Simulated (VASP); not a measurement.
# Ge (P6_3mc) in VASP: a series of runs

Runs on Ge. Level: PBEsol. Tasks: single point.

Everything below comes from runs of VASP 6.6.1. Logs are shortened: lines on timing, memory, paths and dates and some standing lists are left out, and cuts for length are marked.

## 1. The cell of the first run

The structure is hexagonal, space group P6_3mc (No. 186). Conventional cell: a = 4.050 Å, b = 4.050 Å, c = 10.993 Å, α = 90.00°, β = 90.00°, γ = 120.00°. Within 3.2 Å of Ge (site symmetry 3m) lie 3 Ge at 2.44 Å. Ge (site symmetry 3m) has 3 Ge at 2.44 Å within 3.2 Å.

## 2. Single point, PBEsol

File INCAR:

```
SYSTEM = Ge
ALGO = Normal ; EDIFF = 1E-6
ENCUT = 500 ; GGA = PS
GGA_COMPAT = .FALSE. ; ISIF = 2
ISMEAR = -1 ; LASPH = .TRUE.
LCHARG = .FALSE. ; LREAL = .FALSE.
LWAVE = .FALSE. ; NBANDS = 36
NELM = 120 ; PREC = Accurate
SIGMA = 0.1
```

File KPOINTS:

```
k-points
0
G
  3 3 1
  0 0 0
```

File POSCAR:

```
Ge
1.0
    4.0504045400      0.0000000000      0.0000000000
   -2.0252022700      3.5077532200      0.0000000000
    0.0000000000      0.0000000000     10.9933590000
Ge
4
Direct
    0.0000000000      0.0000000000      0.9774520000
    0.0000000000      0.0000000000      0.4774520000
    0.3333333333      0.6666666667      0.9148480000
    0.6666666667      0.3333333333      0.4148480000
```

Potentials or basis: VASP PAW PBE potentials, release 64 (Ge_d).

The run is started by

```sh
$ cat potpaw_PBE.64/Ge_d/POTCAR > POTCAR
$ mpirun -np 1 vasp_std > vasp.out
```

OUTCAR:

```text
SYSTEM = Ge
   EDIFF = 1E-6
   ENCUT = 500
   GGA = PS
   ISIF = 2
   ISMEAR = -1
   LASPH = .TRUE.
   LREAL = .FALSE.
   NELM = 120
   PREC = Accurate

 ion  position               nearest neighbor table
   1  0.000  0.000  0.977-   3 2.44   3 2.44   3 2.44
   2  0.000  0.000  0.477-   4 2.44   4 2.44   4 2.44
   3  0.333  0.667  0.915-   1 2.44   1 2.44   1 2.44
   4  0.667  0.333  0.415-   2 2.44   2 2.44   2 2.44

  LATTYP: Found a hexagonal cell.
 ALAT       =     4.0504045400
 C/A-ratio  =     2.7141385240

  Lattice vectors:

 A1 = (   4.0504045400,   0.0000000000,   0.0000000000)
 A2 = (  -2.0252022700,   3.5077532200,   0.0000000000)
 A3 = (   0.0000000000,   0.0000000000,  10.9933590000)

Analysis of symmetry for initial positions (statically):
=====================================================================
 Subroutine PRICEL returns:
 Original cell was already a primitive cell.

 Routine SETGRP: Setting up the symmetry group for a
 hexagonal supercell.

 Subroutine GETGRP returns: Found 12 space group operations
 (whereof  6 operations were pure point group operations)
 out of a pool of 24 trial point group operations.

The static configuration has the point symmetry C_3v.
 The point group associated with its full space group is C_6v.

Analysis of symmetry for dynamics (positions and initial velocities):
=====================================================================
 Subroutine PRICEL returns:
 Original cell was already a primitive cell.

 Routine SETGRP: Setting up the symmetry group for a
 hexagonal supercell.

 Subroutine GETGRP returns: Found 12 space group operations
 (whereof  6 operations were pure point group operations)
 out of a pool of 24 trial point group operations.

The dynamic configuration has the point symmetry C_3v.
 The point group associated with its full space group is C_6v.

 Subroutine INISYM returns: Found 12 space group operations
 (whereof  6 operations are pure point group operations),
 and found     1 'primitive' translations

----------------------------------------------------------------------------------------

                                     Primitive cell

  volume of cell :     156.1917

  direct lattice vectors                    reciprocal lattice vectors
     4.050404540  0.000000000  0.000000000     0.246888919  0.142541384  0.000000000
    -2.025202270  3.507753220  0.000000000     0.000000000  0.285082769  0.000000000
     0.000000000  0.000000000 10.993359000     0.000000000  0.000000000  0.090964008

  length of vectors
     4.050404540  4.050404534 10.993359000     0.285082768  0.285082769  0.090964008

  position of ions in fractional coordinates (direct lattice)
     0.000000000  0.000000000  0.977452000
     0.000000000  0.000000000  0.477452000
     0.333333333  0.666666667  0.914848000
     0.666666667  0.333333333  0.414848000

  ion indices of the primitive-cell ions
   primitive index   ion index
                 1           1
                 2           2
                 3           3
                 4           4

----------------------------------------------------------------------------------------

 KPOINTS: k-points

Automatic generation of k-mesh.
 Grid dimensions read from file:
 generate k-points for:    3    3    1

 Generating k-lattice:

  Cartesian coordinates                     Fractional coordinates (reciprocal lattice)
     0.082296306  0.047513795  0.000000000     0.333333333  0.000000000  0.000000000
     0.000000000  0.095027590  0.000000000     0.000000000  0.333333333  0.000000000
     0.000000000  0.000000000  0.090964008     0.000000000  0.000000000  1.000000000

  Length of vectors
     0.095027589  0.095027590  0.090964008

  Shift w.r.t. Gamma in fractional coordinates (k-lattice)
     0.000000000  0.000000000  0.000000000

 Subroutine IBZKPT returns following result:
 ===========================================

 Found      3 irreducible k-points:

 Following reciprocal coordinates:
            Coordinates               Weight
  0.000000  0.000000  0.000000      1.000000
  0.333333  0.000000  0.000000      6.000000
  0.333333  0.333333  0.000000      2.000000
   k-points           NKPTS =      3   k-points in BZ     NKDIM =      3   number of bands    NBANDS=     36
   number of dos      NEDOS =    301   number of ions     NIONS =      4
   total plane-waves  NPLWV =  72000
   dimension x,y,z NGX =    30 NGY =   30 NGZ =   80
   dimension x,y,z NGXF=    60 NGYF=   60 NGZF=  160
   ions per type =               4
   NGX,Y,Z   is equivalent  to a cutoff of  12.31, 12.31, 12.10 a.u.
   NGXF,Y,Z  is equivalent  to a cutoff of  24.63, 24.63, 24.20 a.u.
 SYSTEM =  Ge
   PREC   = accura    normal or accurate (medium, high low for compatibility)
   ISTART =      0    job   : 0-new  1-cont  2-samecut
   ICHARG =      2    charge: 1-file 2-atom 10-const
   ISPIN  =      1    spin polarized calculation?
   LNONCOLLINEAR =      F non collinear calculations
   LSORBIT =      F    spin-orbit coupling
   LASPH  =      T    aspherical Exc in radial PAW
   ENCUT  =  500.0 eV  36.75 Ry    6.06 a.u.   7.38  7.38 20.04*2*pi/ulx,y,z
   NELM   =    120;   NELMIN=  2; NELMDL= -5     # of ELM steps
   EDIFF  = 0.1E-05   stopping-criterion for ELM
   LREAL  =      F    real-space projection
   EDIFFG = 0.1E-04   stopping-criterion for IOM
   NSW    =      0    number of steps for IOM
   IBRION =     -1    ionic relax: 0-MD 1-quasi-New 2-CG
   NFREE  =      0    steps in history (QN), initial steepest desc. (CG)
   ISIF   =      2    stress and relaxation
   ISYM   =      2    0-nonsym 1-usesym 2-fastsym
   POTIM  = 0.5000    time-step for ionic-motion
   TEBEG  =    0.0;   TEEND  =   0.0 temperature during run
   PSTRESS=    0.0 pullay stress
   NELECT =      56.0000    total number of electrons
   NUPDOWN=      -1.0000    fix difference up-down
   EMIN   =  10.00;   EMAX   =-10.00  energy-range for DOS
   EFERMI =   0.00;   METHOD = LEGACY
   ISMEAR =    -1;   SIGMA  =   0.10  broadening in eV -4-tet -1-fermi 0-gaus
   EFERMI_NEDOS =   21; number of points for ismear=-14 and -15
   IALGO  =     38    algorithm
   IMIX   =      4    mixing-type and parameters
     AMIX     =   0.40;   BMIX     =  1.00
     AMIX_MAG =   1.60;   BMIX_MAG =  1.00
  volume/ion in A,a.u.               =      39.05       263.51
  Fermi-wavevector in a.u.,A,eV,Ry     =   1.163014  2.197778 18.403257  1.352601
  Thomas-Fermi vector in A             =   2.299568
   LORBIT       =      0    0 simple, 1 ext, 2 COOP (PROOUT), +10 PAW based schemes
   GGA     = PS    functional components
   LHFCALC =     F    Hartree Fock is set to
   AEXX    =    0.0000 exact exchange contribution
   IVDW    =     0    specifies the selected vdW correction
   LEPSILON=     F    determine dielectric tensor
   LRPA    =     F    only Hartree local field effects (RPA)
 non-spin polarized calculation
  energy-cutoff  :      500.00
  volume of cell :      156.19
 maximum number of plane-waves:      3983
 NGX is ok and might be reduce to    30

 number of electron      55.9999954 magnetization

 Free energy of the ion-electron system (eV)
  ---------------------------------------------------
  ext. energy  EPLUGINS =         0.00000000
  ---------------------------------------------------
  free energy    TOTEN  =       -16.45320780 eV

  energy without entropy =      -16.35252202  energy(sigma->0) =      -16.40286491

 E-fermi :   0.7701     XC(G=0):  -7.2822

 val. band max:        0.7667980591   @ k =   0.3333   0.3333   0.0000
 cond. band min:       0.9948696772   @ k =   0.3333   0.3333   0.0000
 fundamental gap:      0.2280716181
 Fermi energy:         0.7700534508

 k-point     1 :       0.0000    0.0000    0.0000
  band No.  band energies     occupation
      1     -23.6218      2.00000
      2     -23.6218      2.00000
      3     -23.6218      2.00000
      4     -23.6218      2.00000
      5     -23.5935      2.00000
      6     -23.5934      2.00000
[... 28 lines left out ...]
     35       4.6305      0.00000
     36       4.6305      0.00000

 k-point     2 :       0.3333    0.0000    0.0000
  band No.  band energies     occupation
      1     -23.6475      2.00000
      2     -23.6474      2.00000
      3     -23.6350      2.00000
      4     -23.6350      2.00000
      5     -23.6274      2.00000
      6     -23.6274      2.00000
[... 28 lines left out ...]
     35       7.1291      0.00000
     36       7.4203      0.00000

 k-point     3 :       0.3333    0.3333    0.0000
  band No.  band energies     occupation
      1     -23.6558      2.00000
      2     -23.6558      2.00000
      3     -23.6445      2.00000
      4     -23.6444      2.00000
      5     -23.6409      2.00000
      6     -23.6409      2.00000
[... 28 lines left out ...]
     35       6.8693      0.00000
     36       6.9954      0.00000

------------------------ aborting loop because EDIFF is reached ----------------------------------------

  FORCE on cell =-STRESS in cart. coord.  units (eV):
  Direction    XX          YY          ZZ          XY          YZ          ZX
  --------------------------------------------------------------------------------------
  -------------------------------------------------------------------------------------
  Total       -0.8334529     -0.8334529     -0.6554902      0.0000000      0.0000000      0.0000000
  in kB       -8.5493634     -8.5493634     -6.7238640      0.0000000      0.0000000      0.0000000
  external PRESSURE =      -7.9408636 kB  Pullay stress =       0.0000000 kB

 VOLUME and BASIS-vectors are now :
 -----------------------------------------------------------------------------
  energy-cutoff  :      500.00
  volume of cell :      156.19
      direct lattice vectors                 reciprocal lattice vectors
     4.050404540  0.000000000  0.000000000     0.246888919  0.142541384  0.000000000
    -2.025202270  3.507753220  0.000000000     0.000000000  0.285082769  0.000000000
     0.000000000  0.000000000 10.993359000     0.000000000  0.000000000  0.090964008

 POSITION                                       TOTAL-FORCE (eV/Angst)
 -----------------------------------------------------------------------------------
      0.00000      0.00000     10.74548        -0.000000      0.000000     -0.109767
      0.00000      0.00000      5.24880        -0.000000     -0.000000     -0.109767
     -0.00000      2.33850     10.05725         0.000000     -0.000000      0.109767
      2.02520      1.16925      4.56057        -0.000000      0.000000      0.109767
 -----------------------------------------------------------------------------------
    total drift:                               -0.000000     -0.000001     -0.005473

  FREE ENERGIE OF THE ION-ELECTRON SYSTEM (eV)
  ---------------------------------------------------
  free  energy   TOTEN  =       -16.4532078031 eV

  energy  without entropy=      -16.3525220185  energy(sigma->0) =      -16.40286491
```

Wall time 27 s (1 thread of Intel Xeon (Emerald Rapids), shared host); peak memory 0.23 GiB.

Results:

- Free energy: -16.4532 eV
- Pressure: -0.8 GPa
- Largest force: 0.110 eV/Å
- Band gap on the k mesh: zero (filled and empty bands touch)

Forces in eV/Å, atoms in the order of the input:
```
Ge   0.000  0.000 -0.110
Ge   0.000  0.000 -0.110
Ge   0.000  0.000  0.110
Ge   0.000  0.000  0.110
```

Stress tensor (GPa, compression positive):
```
-0.85  0.00  0.00
 0.00 -0.85  0.00
 0.00  0.00 -0.67
```

Caveat: the k points lie up to 0.60 Å⁻¹ apart; semilocal functionals underestimate gaps, and a narrow one can read as zero; the PAW data sets were made with another functional, which shifts forces and pressure a little.

## 3. Single point, PBEsol

File INCAR:

```
SYSTEM = Ge
PREC = Accurate ; ENCUT = 500
EDIFF = 1E-6 ; ISMEAR = -1
SIGMA = 0.1 ; LREAL = .FALSE.
LASPH = .TRUE. ; NELM = 120
ALGO = Normal ; ISIF = 2
LWAVE = .FALSE. ; LCHARG = .FALSE.
GGA = PS ; NBANDS = 36
GGA_COMPAT = .FALSE.
```

File KPOINTS:

```
regular mesh
0
G
  5 5 2
  0 0 0
```

POSCAR is that of step 2.

Potentials or basis: VASP PAW PBE potentials, release 64 (Ge_d).

The run is started by

```sh
$ cat potpaw_PBE.64/Ge_d/POTCAR > POTCAR
$ mpirun -np 1 vasp_std > vasp.out
```

Run time: 56 s. Hardware: 1 thread of Intel Xeon 8481C, shared host; peak memory 0.25 GiB.

It converged, with:

* Free energy: -17.3640 eV
* Pressure: -1.6 GPa
* Largest force: 0.163 eV/Å
* Band gap on the k mesh: 0.79 eV

Forces on the atoms (eV/Å):
```
Ge   0.000  0.000 -0.163
Ge   0.000  0.000 -0.163
Ge   0.000  0.000  0.163
Ge   0.000  0.000  0.163
```

Stress tensor (GPa, compression positive):
```
-2.03  0.00  0.00
 0.00 -2.03  0.00
 0.00  0.00 -0.72
```

Levels at points of the mesh, in eV from the valence-band top:
```
           k point  band 25  band 26  band 27  band 28  band 29  band 30  band 31  band 32
(0.00, 0.00, 0.00)    -0.01    -0.01     0.00     0.00     0.79     0.98     2.09     4.22
(0.00, 0.00, 0.50)    -0.01    -0.01    -0.01    -0.01     0.84     0.84     3.06     3.06
```

Caveat: the PAW data sets were made with another functional, which shifts forces and pressure a little. A k mesh can miss the band edges.

The gap in the log of VASP goes by the Fermi energy; the results here count the filled bands.